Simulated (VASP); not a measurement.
# MnAs (P6_3/mmc) in VASP: single point with r2SCAN

Aim: the single point of MnAs with r2SCAN.

Everything below comes from runs of VASP 6.6.1. Logs are shortened: lines on timing, memory, paths and dates and some standing lists are left out, and cuts for length are marked.

## Step 1: The cell of the first run

It takes space group P6_3/mmc (No. 194, hexagonal). Conventional cell: a = 3.748 Å, b = 3.748 Å, c = 5.715 Å, α = 90.00°, β = 90.00°, γ = 120.00°. Mn (site symmetry -3m) has 6 As at 2.59 Å and 2 Mn at 2.86 Å within 3.4 Å. As (site symmetry -6m2) has 6 Mn at 2.59 Å within 3.4 Å.

## Step 2: Single point, r2SCAN, collinear spin

POSCAR reads:

```
MnAs
1.0
    3.7478968278      0.0000000000      0.0000000000
   -1.8739484139      3.2457738637      0.0000000000
    0.0000000000      0.0000000000      5.7148944331
Mn As
2 2
Direct
    0.0000000000      0.0000000000      0.0000000000
    0.0000000000      0.0000000000      0.5000000000
    0.3333333333      0.6666666667      0.2500000000
    0.6666666667      0.3333333333      0.7500000000
```

INCAR.step1 reads:

```
  PREC = Accurate
  ENCUT = 550
  ISMEAR = 0
  SIGMA = 0.1
  LREAL = F
  LASPH = T
  NELM = 200
  ISPIN = 2
  MAGMOM = 4.11 4.11 -0.19 -0.19
  LMAXMIX = 4
  NBANDS = 30
  GGA = PE
  ALGO = Normal
  EDIFF = 1E-5
  LWAVE = T
  LCHARG = F
  GGA_COMPAT = F
```

INCAR.step2 reads:

```
  PREC = Accurate
  ENCUT = 550
  EDIFF = 1E-6
  ISMEAR = 0
  SIGMA = 0.1
  LREAL = F
  LASPH = T
  NELM = 200
  ALGO = Normal
  ISIF = 2
  LWAVE = F
  LCHARG = T
  ISPIN = 2
  MAGMOM = 4.11 4.11 -0.19 -0.19
  LORBIT = 11
  LMAXMIX = 4
  METAGGA = R2SCAN
  LMIXTAU = T
  LELF = T
  LVHAR = T
  NBANDS = 30
  ISTART = 1
  GGA_COMPAT = F
```

KPOINTS reads:

```
Automatic mesh
0
Gamma
  12 12 8
```

Potentials or basis: VASP PAW PBE potentials, release 64 (Mn_pv, As).

Run with:

```
$ cat potpaw_PBE.64/Mn_pv/POTCAR potpaw_PBE.64/As/POTCAR > POTCAR
$ cp INCAR.step1 INCAR
$ mpirun -np 1 vasp_std > vasp.out
$ cp INCAR.step2 INCAR
$ mpirun -np 1 vasp_std > vasp.out
```

OUTCAR:

```text
PREC = Accurate
   ENCUT = 550
   EDIFF = 1E-6
   ISMEAR = 0
   LREAL = F
   LASPH = T
   NELM = 200
   ISIF = 2
   ISPIN = 2
   LORBIT = 11
   METAGGA = R2SCAN
   ISTART = 1

 ion  position               nearest neighbor table
   1  0.000  0.000  0.000-   3 2.59   4 2.59   4 2.59   3 2.59   4 2.59   3 2.59   2 2.86   2 2.86

   2  0.000  0.000  0.500-   3 2.59   4 2.59   4 2.59   3 2.59   4 2.59   3 2.59   1 2.86   1 2.86

   3  0.333  0.667  0.250-   1 2.59   2 2.59   1 2.59   2 2.59   1 2.59   2 2.59
   4  0.667  0.333  0.750-   1 2.59   2 2.59   1 2.59   2 2.59   1 2.59   2 2.59

  LATTYP: Found a hexagonal cell.
 ALAT       =     3.7478968278
 C/A-ratio  =     1.5248270419

  Lattice vectors:

 A1 = (   3.7478968278,   0.0000000000,   0.0000000000)
 A2 = (  -1.8739484139,   3.2457738637,   0.0000000000)
 A3 = (   0.0000000000,   0.0000000000,   5.7148944331)

Analysis of symmetry for initial positions (statically):
=====================================================================
 Subroutine PRICEL returns:
 Original cell was already a primitive cell.

 Routine SETGRP: Setting up the symmetry group for a
 hexagonal supercell.

 Subroutine GETGRP returns: Found 24 space group operations
 (whereof 12 operations were pure point group operations)
 out of a pool of 24 trial point group operations.

The static configuration has the point symmetry D_3d.
 The point group associated with its full space group is D_6h.

Analysis of symmetry for dynamics (positions and initial velocities):
=====================================================================
 Subroutine PRICEL returns:
 Original cell was already a primitive cell.

 Routine SETGRP: Setting up the symmetry group for a
 hexagonal supercell.

 Subroutine GETGRP returns: Found 24 space group operations
 (whereof 12 operations were pure point group operations)
 out of a pool of 24 trial point group operations.

The dynamic configuration has the point symmetry D_3d.
 The point group associated with its full space group is D_6h.

Analysis of structural, dynamic, and magnetic symmetry:
=====================================================================
 Subroutine PRICEL returns:
 Original cell was already a primitive cell.

 Routine SETGRP: Setting up the symmetry group for a
 hexagonal supercell.

 Subroutine GETGRP returns: Found 24 space group operations
 (whereof 12 operations were pure point group operations)
 out of a pool of 24 trial point group operations.

The overall configuration has the point symmetry D_3d.
 The point group associated with its full space group is D_6h.

 Subroutine INISYM returns: Found 24 space group operations
 (whereof 12 operations are pure point group operations),
 and found     1 'primitive' translations

----------------------------------------------------------------------------------------

                                     Primitive cell

  volume of cell :      69.5207

  direct lattice vectors                    reciprocal lattice vectors
     3.747896828  0.000000000  0.000000000     0.266816310  0.154046468  0.000000000
    -1.873948414  3.245773864  0.000000000     0.000000000  0.308092936  0.000000000
     0.000000000  0.000000000  5.714894433     0.000000000  0.000000000  0.174981360

  length of vectors
     3.747896828  3.747896828  5.714894433     0.308092936  0.308092936  0.174981360

  position of ions in fractional coordinates (direct lattice)
     0.000000000  0.000000000  0.000000000
     0.000000000  0.000000000  0.500000000
     0.333333333  0.666666667  0.250000000
     0.666666667  0.333333333  0.750000000

  ion indices of the primitive-cell ions
   primitive index   ion index
                 1           1
                 2           2
                 3           3
                 4           4

----------------------------------------------------------------------------------------

 KPOINTS: Automatic mesh

Automatic generation of k-mesh.
 Grid dimensions read from file:
 generate k-points for:   12   12    8

 Generating k-lattice:

  Cartesian coordinates                     Fractional coordinates (reciprocal lattice)
     0.022234692  0.012837206  0.000000000     0.083333333  0.000000000  0.000000000
     0.000000000  0.025674411  0.000000000     0.000000000  0.083333333  0.000000000
     0.000000000  0.000000000  0.021872670     0.000000000  0.000000000  0.125000000

  Length of vectors
     0.025674411  0.025674411  0.021872670

  Shift w.r.t. Gamma in fractional coordinates (k-lattice)
     0.000000000  0.000000000  0.000000000

 Subroutine IBZKPT returns following result:
 ===========================================

 Found     95 irreducible k-points:

 Following reciprocal coordinates:
            Coordinates               Weight
  0.000000  0.000000  0.000000      1.000000
  0.083333  0.000000  0.000000      6.000000
  0.166667  0.000000  0.000000      6.000000
  0.250000  0.000000  0.000000      6.000000
  0.333333  0.000000  0.000000      6.000000
  0.416667  0.000000  0.000000      6.000000
[... 16 lines left out ...]
  0.250000  0.000000  0.125000     12.000000
  0.333333  0.000000  0.125000     12.000000
 [... further k-points ...]
   k-points           NKPTS =     95   k-points in BZ     NKDIM =     95   number of bands    NBANDS=     30
   number of dos      NEDOS =    301   number of ions     NIONS =      4
   total plane-waves  NPLWV =  43200
   dimension x,y,z NGX =    30 NGY =   30 NGZ =   48
   dimension x,y,z NGXF=    60 NGYF=   60 NGZF=   96
   ions per type =               2   2
   NGX,Y,Z   is equivalent  to a cutoff of  13.31, 13.31, 13.96 a.u.
   NGXF,Y,Z  is equivalent  to a cutoff of  26.61, 26.61, 27.93 a.u.
 SYSTEM =  unknown system
   PREC   = accura    normal or accurate (medium, high low for compatibility)
   ISTART =      1    job   : 0-new  1-cont  2-samecut
   ICHARG =      0    charge: 1-file 2-atom 10-const
   ISPIN  =      2    spin polarized calculation?
   LNONCOLLINEAR =      F non collinear calculations
   LSORBIT =      F    spin-orbit coupling
   LASPH  =      T    aspherical Exc in radial PAW
   ENCUT  =  550.0 eV  40.42 Ry    6.36 a.u.   7.17  7.17 10.93*2*pi/ulx,y,z
   NELM   =    200;   NELMIN=  2; NELMDL=  0     # of ELM steps
   EDIFF  = 0.1E-05   stopping-criterion for ELM
   LREAL  =      F    real-space projection
   EDIFFG = 0.1E-04   stopping-criterion for IOM
   NSW    =      0    number of steps for IOM
   IBRION =     -1    ionic relax: 0-MD 1-quasi-New 2-CG
   NFREE  =      0    steps in history (QN), initial steepest desc. (CG)
   ISIF   =      2    stress and relaxation
   ISYM   =      2    0-nonsym 1-usesym 2-fastsym
   POTIM  = 0.5000    time-step for ionic-motion
   TEBEG  =    0.0;   TEEND  =   0.0 temperature during run
   PSTRESS=    0.0 pullay stress
   NELECT =      36.0000    total number of electrons
   NUPDOWN=      -1.0000    fix difference up-down
   EMIN   =  10.00;   EMAX   =-10.00  energy-range for DOS
   EFERMI =   0.00;   METHOD = LEGACY
   ISMEAR =     0;   SIGMA  =   0.10  broadening in eV -4-tet -1-fermi 0-gaus
   EFERMI_NEDOS =   21; number of points for ismear=-14 and -15
   IALGO  =     38    algorithm
   IMIX   =      4    mixing-type and parameters
     AMIX     =   0.40;   BMIX     =  1.00
     AMIX_MAG =   1.60;   BMIX_MAG =  1.00
  volume/ion in A,a.u.               =      17.38       117.29
  Fermi-wavevector in a.u.,A,eV,Ry     =   1.314632  2.484295 23.514379  1.728258
  Thomas-Fermi vector in A             =   2.444872
   LORBIT       =     11    0 simple, 1 ext, 2 COOP (PROOUT), +10 PAW based schemes
   METAGGA = R2SCAN    functional components
   LHFCALC =     F    Hartree Fock is set to
   AEXX    =    0.0000 exact exchange contribution
   IVDW    =     0    specifies the selected vdW correction
   LEPSILON=     F    determine dielectric tensor
   LRPA    =     F    only Hartree local field effects (RPA)
 spin polarized calculation
 Gauss-broadening in eV      SIGMA  =   0.10
  energy-cutoff  :      550.00
  volume of cell :       69.52
 maximum number of plane-waves:      2073
 NGX is ok and might be reduce to    30

 number of electron      35.9999981 magnetization       7.3405264

 Free energy of the ion-electron system (eV)
  ---------------------------------------------------
  ext. energy  EPLUGINS =         0.00000000
  ---------------------------------------------------
  free energy    TOTEN  =       -60.86858641 eV

  energy without entropy =      -60.86075147  energy(sigma->0) =      -60.86466894

 E-fermi :   6.6684     XC(G=0): -11.6814

 val. band max:        6.6634113580   @ k =   0.2500   0.0833   0.2500
 cond. band min:       6.6835933085   @ k =   0.2500   0.2500   0.1250
 fundamental gap:      0.0201819505
 Fermi energy:         6.6683901174

 spin component 1

 k-point     1 :       0.0000    0.0000    0.0000
  band No.  band energies     occupation
      1     -46.1916      1.00000
      2     -46.1916      1.00000
      3     -46.1829      1.00000
      4     -46.1829      1.00000
      5     -46.1013      1.00000
      6     -46.0102      1.00000
[... 781 lines left out ...]
     29      15.9174      0.00000
     30      16.6119      0.00000

 [... further k-points ...]

 spin component 2

 k-point     1 :       0.0000    0.0000    0.0000
  band No.  band energies     occupation
      1     -40.9460      1.00000
      2     -40.9110      1.00000
      3     -40.9110      1.00000
      4     -40.8988      1.00000
      5     -40.8988      1.00000
      6     -40.8276      1.00000
[... 781 lines left out ...]
     29      16.8142      0.00000
     30      17.0460      0.00000

 [... further k-points ...]

------------------------ aborting loop because EDIFF is reached ----------------------------------------

  FORCE on cell =-STRESS in cart. coord.  units (eV):
  Direction    XX          YY          ZZ          XY          YZ          ZX
  --------------------------------------------------------------------------------------
  -------------------------------------------------------------------------------------
  Total        0.0652098      0.0652098      0.0438387     -0.0000000      0.0000000     -0.0000000
  in kB        1.5028279      1.5028279      1.0103097     -0.0000000      0.0000000     -0.0000000
  external PRESSURE =       1.3386552 kB  Pullay stress =       0.0000000 kB

 VOLUME and BASIS-vectors are now :
 -----------------------------------------------------------------------------
  energy-cutoff  :      550.00
  volume of cell :       69.52
      direct lattice vectors                 reciprocal lattice vectors
     3.747896828  0.000000000  0.000000000     0.266816310  0.154046468  0.000000000
    -1.873948414  3.245773864  0.000000000     0.000000000  0.308092936  0.000000000
     0.000000000  0.000000000  5.714894433     0.000000000  0.000000000  0.174981360

 POSITION                                       TOTAL-FORCE (eV/Angst)
 -----------------------------------------------------------------------------------
      0.00000      0.00000      0.00000         0.000000     -0.000000      0.000000
      0.00000      0.00000      2.85745         0.000000     -0.000000      0.000000
     -0.00000      2.16385      1.42872        -0.000000     -0.000000     -0.000000
      1.87395      1.08192      4.28617         0.000000      0.000000      0.000000
 -----------------------------------------------------------------------------------
    total drift:                               -0.000000     -0.000000      0.000000

  FREE ENERGIE OF THE ION-ELECTRON SYSTEM (eV)
  ---------------------------------------------------
  free  energy   TOTEN  =       -60.8685864139 eV

  energy  without entropy=      -60.8607514698  energy(sigma->0) =      -60.86466894

 total charge

# of ion       s       p       d       tot
------------------------------------------
    1        0.297   6.244   4.970  11.510
    2        0.297   6.244   4.970  11.510
    3        1.236   1.575   0.042   2.853
    4        1.236   1.575   0.042   2.853
--------------------------------------------------
tot          3.064  15.638  10.024  28.727

 magnetization (x)

# of ion       s       p       d       tot
------------------------------------------
    1        0.043   0.034   3.702   3.779
    2        0.043   0.034   3.702   3.779
    3        0.020  -0.198   0.009  -0.168
    4        0.020  -0.198   0.009  -0.168
--------------------------------------------------
tot          0.126  -0.327   7.422   7.222
```

It took 16 min on 1 thread of AMD EPYC 9R45 (Zen 5), shared host; peak memory 0.44 GiB.

Results:

| Quantity | Value |
| --- | --- |
| Free energy | -60.8686 eV |
| Pressure | 0.1 GPa |
| Net moment | 7.34 μB per cell |
| Site moments | Mn +3.78; As -0.17 μB |
| Valence electrons inside the program's atomic spheres | Mn 11.51; As 2.85 |

Levels at points of the mesh, in eV from the Fermi level:
Spin up:
```csv
k point,band 19,band 20,band 21,band 22,band 23,band 24,band 25,band 26
"(0.00, 0.00, 0.00)",-1.61,0.36,0.36,1.43,2.36,2.36,3.86,4.97
"(0.50, 0.00, 0.00)",-2.94,-2.76,-2.34,-1.47,0.43,2.70,4.60,4.77
"(0.00, 0.00, 0.50)",-1.63,-1.63,1.63,1.63,1.63,1.63,5.43,5.43
"(0.50, 0.00, 0.50)",-2.99,-2.99,-0.01,-0.01,0.82,0.82,4.04,4.04
```
Spin down:
| k point | band 12 | band 13 | band 14 | band 15 | band 16 | band 17 |
| --- | --- | --- | --- | --- | --- | --- |
| (0.00, 0.00, 0.00) | -0.68 | 0.20 | 0.20 | 0.49 | 0.49 | 0.58 |
| (0.50, 0.00, 0.00) | -3.19 | -2.74 | -2.39 | -0.86 | 1.27 | 1.41 |
| (0.00, 0.00, 0.50) | -2.01 | -2.01 | -2.01 | 1.10 | 1.10 | 1.10 |
| (0.50, 0.00, 0.50) | -2.56 | -2.44 | -2.44 | 0.48 | 0.48 | 1.69 |

Caveat: the PAW data sets were made with another functional, which shifts forces and pressure a little.
